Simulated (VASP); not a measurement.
# Tc in VASP: further runs

Tc is run at these levels: PBE; tasks: single point.

Everything below comes from runs of VASP 6.6.1. Logs are shortened: lines on timing, memory, paths and dates and some standing lists are left out, and cuts for length are marked.

### Step 1. The cell of the first run

Symmetry: Fm-3m, No. 225, cubic system. Conventional cell: a = 3.900 Å, b = 3.900 Å, c = 3.900 Å, α = 90.00°, β = 90.00°, γ = 90.00°. Tc (site symmetry m-3m) has 12 Tc at 2.76 Å within 3.6 Å.

This isn't the form of Tc at room conditions, which is hcp.

### Step 2. Single point, PBE

File INCAR:

```
PREC = Accurate
ENCUT = 500
EDIFF = 1E-6
ISMEAR = -5
SIGMA = 0.1
LREAL = False
LASPH = True
NELM = 120
ALGO = Normal
ISIF = 2
LWAVE = False
LCHARG = True
GGA = PE
LELF = True
LVHAR = True
NBANDS = 12
GGA_COMPAT = False
```

File KPOINTS:

```
regular mesh
0
Gamma
  14 14 14
```

File POSCAR:

```
Tc
1.0
    0.0000000000      1.9500000000      1.9500000000
    1.9500000000      0.0000000000      1.9500000000
    1.9500000000      1.9500000000      0.0000000000
Tc
1
Direct
    0.0000000000      0.0000000000      0.0000000000
```

Potentials or basis: VASP PAW PBE potentials, release 64 (Tc_pv).

Started as:

```console
> cat potpaw_PBE.64/Tc_pv/POTCAR > POTCAR
> mpirun -np 1 vasp_std > vasp.out
```

OUTCAR:

```text
PREC = Accurate
   ENCUT = 500
   EDIFF = 1E-6
   ISMEAR = -5
   LREAL = False
   LASPH = True
   NELM = 120
   ISIF = 2
   GGA = PE

 ion  position               nearest neighbor table
   1  0.000  0.000  0.000-

  LATTYP: Found a face centered cubic cell.
 ALAT       =     3.9000000000

  Lattice vectors:

 A1 = (   0.0000000000,   1.9500000000,   1.9500000000)
 A2 = (   1.9500000000,   0.0000000000,   1.9500000000)
 A3 = (   1.9500000000,   1.9500000000,   0.0000000000)

Analysis of symmetry for initial positions (statically):
=====================================================================
 Subroutine PRICEL returns:
 Original cell was already a primitive cell.

 Routine SETGRP: Setting up the symmetry group for a
 face centered cubic supercell.

 Subroutine GETGRP returns: Found 48 space group operations
 (whereof 48 operations were pure point group operations)
 out of a pool of 48 trial point group operations.

The static configuration has the point symmetry O_h .

Analysis of symmetry for dynamics (positions and initial velocities):
=====================================================================
 Subroutine PRICEL returns:
 Original cell was already a primitive cell.

 Routine SETGRP: Setting up the symmetry group for a
 face centered cubic supercell.

 Subroutine GETGRP returns: Found 48 space group operations
 (whereof 48 operations were pure point group operations)
 out of a pool of 48 trial point group operations.

The dynamic configuration has the point symmetry O_h .

 Subroutine INISYM returns: Found 48 space group operations
 (whereof 48 operations are pure point group operations),
 and found     1 'primitive' translations

----------------------------------------------------------------------------------------

                                     Primitive cell

  volume of cell :      14.8297

  direct lattice vectors                    reciprocal lattice vectors
     0.000000000  1.950000000  1.950000000    -0.256410256  0.256410256  0.256410256
     1.950000000  0.000000000  1.950000000     0.256410256 -0.256410256  0.256410256
     1.950000000  1.950000000  0.000000000     0.256410256  0.256410256 -0.256410256

  length of vectors
     2.757716447  2.757716447  2.757716447     0.444115592  0.444115592  0.444115592

  position of ions in fractional coordinates (direct lattice)
     0.000000000  0.000000000  0.000000000

  ion indices of the primitive-cell ions
   primitive index   ion index
                 1           1

----------------------------------------------------------------------------------------

 KPOINTS: regular mesh

Automatic generation of k-mesh.
 Grid dimensions read from file:
 generate k-points for:   14   14   14

 Generating k-lattice:

  Cartesian coordinates                     Fractional coordinates (reciprocal lattice)
    -0.018315018  0.018315018  0.018315018     0.071428571  0.000000000  0.000000000
     0.018315018 -0.018315018  0.018315018     0.000000000  0.071428571  0.000000000
     0.018315018  0.018315018 -0.018315018     0.000000000  0.000000000  0.071428571

  Length of vectors
     0.031722542  0.031722542  0.031722542

  Shift w.r.t. Gamma in fractional coordinates (k-lattice)
     0.000000000  0.000000000  0.000000000

 TETIRR: Found    389 inequivalent tetrahedra from    16464

 Subroutine IBZKPT returns following result:
 ===========================================

 Found    104 irreducible k-points:

 Following reciprocal coordinates:
            Coordinates               Weight
  0.000000  0.000000  0.000000      1.000000
  0.071429  0.000000  0.000000      8.000000
  0.142857  0.000000  0.000000      8.000000
  0.214286  0.000000  0.000000      8.000000
  0.285714  0.000000  0.000000      8.000000
  0.357143  0.000000  0.000000      8.000000
[... 16 lines left out ...]
  0.214286  0.142857  0.000000     24.000000
  0.285714  0.142857  0.000000     24.000000
 [... further k-points ...]
   k-points           NKPTS =    104   k-points in BZ     NKDIM =    104   number of bands    NBANDS=     12
   number of dos      NEDOS =    301   number of ions     NIONS =      1
   total plane-waves  NPLWV =   8000
   dimension x,y,z NGX =    20 NGY =   20 NGZ =   20
   dimension x,y,z NGXF=    40 NGYF=   40 NGZF=   40
   ions per type =               1
   NGX,Y,Z   is equivalent  to a cutoff of  12.06, 12.06, 12.06 a.u.
   NGXF,Y,Z  is equivalent  to a cutoff of  24.11, 24.11, 24.11 a.u.
 SYSTEM =  unknown system
   PREC   = accura    normal or accurate (medium, high low for compatibility)
   ISTART =      0    job   : 0-new  1-cont  2-samecut
   ICHARG =      2    charge: 1-file 2-atom 10-const
   ISPIN  =      1    spin polarized calculation?
   LNONCOLLINEAR =      F non collinear calculations
   LSORBIT =      F    spin-orbit coupling
   LASPH  =      T    aspherical Exc in radial PAW
   ENCUT  =  500.0 eV  36.75 Ry    6.06 a.u.   5.03  5.03  5.03*2*pi/ulx,y,z
   NELM   =    120;   NELMIN=  2; NELMDL= -5     # of ELM steps
   EDIFF  = 0.1E-05   stopping-criterion for ELM
   LREAL  =      F    real-space projection
   EDIFFG = 0.1E-04   stopping-criterion for IOM
   NSW    =      0    number of steps for IOM
   IBRION =     -1    ionic relax: 0-MD 1-quasi-New 2-CG
   NFREE  =      0    steps in history (QN), initial steepest desc. (CG)
   ISIF   =      2    stress and relaxation
   ISYM   =      2    0-nonsym 1-usesym 2-fastsym
   POTIM  = 0.5000    time-step for ionic-motion
   TEBEG  =    0.0;   TEEND  =   0.0 temperature during run
   PSTRESS=    0.0 pullay stress
   NELECT =      13.0000    total number of electrons
   NUPDOWN=      -1.0000    fix difference up-down
   EMIN   =  10.00;   EMAX   =-10.00  energy-range for DOS
   EFERMI =   0.00;   METHOD = LEGACY
   ISMEAR =    -5;   SIGMA  =   0.10  broadening in eV -4-tet -1-fermi 0-gaus
   EFERMI_NEDOS =   21; number of points for ismear=-14 and -15
   IALGO  =     38    algorithm
   IMIX   =      4    mixing-type and parameters
     AMIX     =   0.40;   BMIX     =  1.00
     AMIX_MAG =   1.60;   BMIX_MAG =  1.00
  volume/ion in A,a.u.               =      14.83       100.08
  Fermi-wavevector in a.u.,A,eV,Ry     =   1.566792  2.960808 33.400086  2.454837
  Thomas-Fermi vector in A             =   2.669068
   LORBIT       =      0    0 simple, 1 ext, 2 COOP (PROOUT), +10 PAW based schemes
   GGA     = PE    functional components
   LHFCALC =     F    Hartree Fock is set to
   AEXX    =    0.0000 exact exchange contribution
   IVDW    =     0    specifies the selected vdW correction
   LEPSILON=     F    determine dielectric tensor
   LRPA    =     F    only Hartree local field effects (RPA)
 non-spin polarized calculation
 Fermi weights with tetrahedron method with Bloechl corrections
  energy-cutoff  :      500.00
  volume of cell :       14.83
 maximum number of plane-waves:       388
   NGX =  9   NGY =  9   NGZ =  9

 number of electron      13.0000003 magnetization

 Free energy of the ion-electron system (eV)
  ---------------------------------------------------
  ext. energy  EPLUGINS =         0.00000000
  ---------------------------------------------------
  free energy    TOTEN  =       -10.27335563 eV

  energy without entropy =      -10.27335563  energy(sigma->0) =      -10.27335563

 E-fermi :  12.2266     XC(G=0): -13.5933

 val. band max:       12.2298619968   @ k =   0.2857   0.2143   0.0000
 cond. band min:      12.0854870053   @ k =  -0.1429   0.2143   0.0714
 fundamental gap:     -0.1443749915
 Fermi energy:        12.2265535785

 k-point     1 :       0.0000    0.0000    0.0000
  band No.  band energies     occupation
      1     -26.1783      2.00000
      2     -26.1783      2.00000
      3     -26.1783      2.00000
      4       4.8840      2.00000
      5      10.5125      2.00000
      6      10.5125      2.00000
      7      10.5125      2.00000
      8      13.0094      0.00000
      9      13.0094      0.00000
     10      26.2645      0.00000
     11      31.6943      0.00000
     12      31.6943      0.00000

 k-point     2 :       0.0714    0.0000    0.0000
  band No.  band energies     occupation
      1     -26.2380      2.00000
      2     -26.1860      2.00000
      3     -26.1860      2.00000
      4       5.0940      2.00000
      5      10.3905      2.00000
      6      10.6031      2.00000
      7      10.6031      2.00000
      8      12.9462      0.00000
      9      12.9462      0.00000
     10      26.6382      0.00000
     11      30.7628      0.00000
     12      32.0515      0.00000

 k-point     3 :       0.1429    0.0000    0.0000
  band No.  band energies     occupation
      1     -26.4027      2.00000
      2     -26.2073      2.00000
      3     -26.2073      2.00000
      4       5.6730      2.00000
      5      10.1200      2.00000
      6      10.8118      2.00000
      7      10.8118      2.00000
      8      12.8440      0.00000
      9      12.8440      0.00000
     10      27.5757      0.00000
     11      29.1145      0.00000
     12      33.0734      0.00000
[... 286 lines left out ...]
 k-point    23 :       0.2143    0.1429    0.0000
  band No.  band energies     occupation
      1     -26.5470      2.00000
      2     -26.2956      2.00000
      3     -26.2864      2.00000
      4       6.5359      2.00000
      5       9.3488      2.00000
      6      11.2336      2.00000
      7      11.4410      2.00002
      8      12.0823      1.51297
      9      13.5016      0.00000
     10      29.1003      0.00000
     11      29.2574      0.00000
     12      32.3196      0.00000

 k-point    24 :       0.2857    0.1429    0.0000
  band No.  band energies     occupation
      1     -26.7538      2.00000
      2     -26.3337      2.00000
      3     -26.3221      2.00000
      4       7.2062      2.00000
      5       9.2060      2.00000
      6      10.8078      2.00000
      7      11.5438      2.00051
      8      12.8870     -0.08004
      9      13.8744      0.00000
     10      27.7005      0.00000
     11      29.8348      0.00000
     12      32.5005      0.00000

 [... further k-points ...]
[... 5 lines left out ...]
  --------------------------------------------------------------------------------------
  -------------------------------------------------------------------------------------
  Total       -0.6351102     -0.6351102     -0.6351102      0.0000000     -0.0000000     -0.0000000
  in kB      -68.6160704    -68.6160704    -68.6160704      0.0000000     -0.0000000     -0.0000000
  external PRESSURE =     -68.6160704 kB  Pullay stress =       0.0000000 kB

 VOLUME and BASIS-vectors are now :
 -----------------------------------------------------------------------------
  energy-cutoff  :      500.00
  volume of cell :       14.83
      direct lattice vectors                 reciprocal lattice vectors
     0.000000000  1.950000000  1.950000000    -0.256410256  0.256410256  0.256410256
     1.950000000  0.000000000  1.950000000     0.256410256 -0.256410256  0.256410256
     1.950000000  1.950000000  0.000000000     0.256410256  0.256410256 -0.256410256

 POSITION                                       TOTAL-FORCE (eV/Angst)
 -----------------------------------------------------------------------------------
      0.00000      0.00000      0.00000         0.000000      0.000000     -0.000000
 -----------------------------------------------------------------------------------
    total drift:                               -0.000000     -0.000000     -0.000000

  FREE ENERGIE OF THE ION-ELECTRON SYSTEM (eV)
  ---------------------------------------------------
  free  energy   TOTEN  =       -10.2733556275 eV

  energy  without entropy=      -10.2733556275  energy(sigma->0) =      -10.27335563
```

It took 14 s on 1 thread of AMD EPYC 7R13 (Zen 3), shared host; peak memory 0.1 GiB.

Results:

```
Free energy            : -10.2734 eV
Pressure               : -6.9 GPa
Band gap on the k mesh : zero (an odd number of electrons rules out a gap without spin polarisation)
```

Caveat: the cell stands under tension; tetrahedron occupations give inexact forces and stress in metals.

### Step 3. Single point, PBE (z stretched by -1 % at fixed volume)

File INCAR:

```
SYSTEM = Tc
ALGO = Normal ; EDIFF = 1E-6
ENCUT = 500 ; GGA = PE
GGA_COMPAT = .False. ; ISIF = 2
ISMEAR = -1 ; LASPH = .True.
LCHARG = .False. ; LREAL = .False.
LWAVE = .False. ; NBANDS = 12
NELM = 120 ; PREC = Accurate
SIGMA = 0.05
```

File KPOINTS:

```
k-points
0
Gamma
  14 14 14
  0 0 0
```

File POSCAR:

```
Tc
1.0
    0.0000000000      1.9598237398      1.9305000000
    1.9598237398      0.0000000000      1.9305000000
    1.9598237398      1.9598237398      0.0000000000
Tc
1
Direct
    0.0000000000      0.0000000000      0.0000000000
```

Potentials or basis: VASP PAW PBE potentials, release 64 (Tc_pv).

Started as:

```console
> cat potpaw_PBE.64/Tc_pv/POTCAR > POTCAR
> mpirun -np 1 vasp_std > vasp.out
```

Wall time 24 s (1 thread of AMD EPYC 7R13 (Zen 3), shared host); peak memory 0.12 GiB.

The run converged. Its results:

| Quantity | Value |
| --- | --- |
| Free energy | -10.2804 eV |
| Pressure | -6.9 GPa |
| Band gap on the k mesh | zero (an odd number of electrons rules out a gap without spin polarisation) |

Stress tensor (GPa, compression positive):
```
-7.94  0.00  0.00
 0.00 -7.94  0.00
 0.00  0.00 -4.83
```

Levels at points of the mesh, in eV from the Fermi level:
```csv
k point,band 4,band 5,band 6,band 7,band 8,band 9,band 10,band 11
"(0.00, 0.00, 0.00)",-7.31,-1.74,-1.74,-1.55,0.70,0.93,14.07,19.33
"(0.50, 0.00, 0.00)",-5.31,-1.93,-1.73,1.23,2.70,2.81,10.40,13.70
"(0.50, 0.50, 0.00)",-5.65,-5.08,2.70,3.31,3.31,3.99,12.72,12.72
"(0.50, 0.00, 0.50)",-5.64,-5.05,2.71,3.21,3.38,3.67,12.85,13.08
```

Caveat: the cell stands under tension.

The gap in the log of VASP goes by the Fermi energy; the results here count the filled bands.